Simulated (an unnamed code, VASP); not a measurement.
**One calculation of BaZrO3, two programs**

```
Ba Zr O
1.0
     4.20535    0.00000    0.00000
     0.00000    4.20535    0.00000
     0.00000    0.00000    4.20535
Ba Zr O
1 1 3
Direct
  0.00000 0.00000 0.00000
  0.50000 0.50000 0.50000
  0.00000 0.50000 0.50000
  0.50000 0.00000 0.50000
  0.50000 0.50000 0.00000
```

Alike in both runs: task single point; functional PBE; k mesh 6 × 6 × 6; occupations fermi-dirac, width 0.02 eV; no spin polarisation.

|  | VASP | unnamed code |
| --- | --- | --- |
| version | VASP 6.6.1 | unnamed code |
| potentials or method | VASP PAW PBE potentials, release 64 (Ba_sv, Zr_sv, O) | plane waves, PAW |
| plane-wave cutoff (eV) | 520 | 420 |
| valence electrons in the cell | 40 | 40 |

The unnamed code gave:

| Item | Value |
| --- | --- |
| gap on the k mesh at the Fermi level (eV) | 3.22 |
| pressure (GPa) | 2.4 |

Problem. What did VASP give for the same quantities?

Solution. gap on the k mesh at the Fermi level (eV): 3.17; pressure (GPa): 3.4.

Neither program's run includes spin-orbit coupling.

Cost of the runs:

|  | VASP | unnamed code |
| --- | --- | --- |
| wall time | not given | 0.72 s |
| run on | 1 core | 4 threads |
| processor | Intel Xeon Platinum 8488C (Sapphire Rapids) | Intel Xeon Platinum 8488C (Sapphire Rapids) |
| launch command | `mpirun -np 1 vasp_std > vasp.out` | `dft run input.yaml --threads 4 --pin off --max-ram 4608MiB --backend cpu --events-out ev --progress --plain --runs-dir out` |

Each time is that of a single run on a shared host, so it is rough. A time includes anything else that the run computed. The unnamed code was a development build.
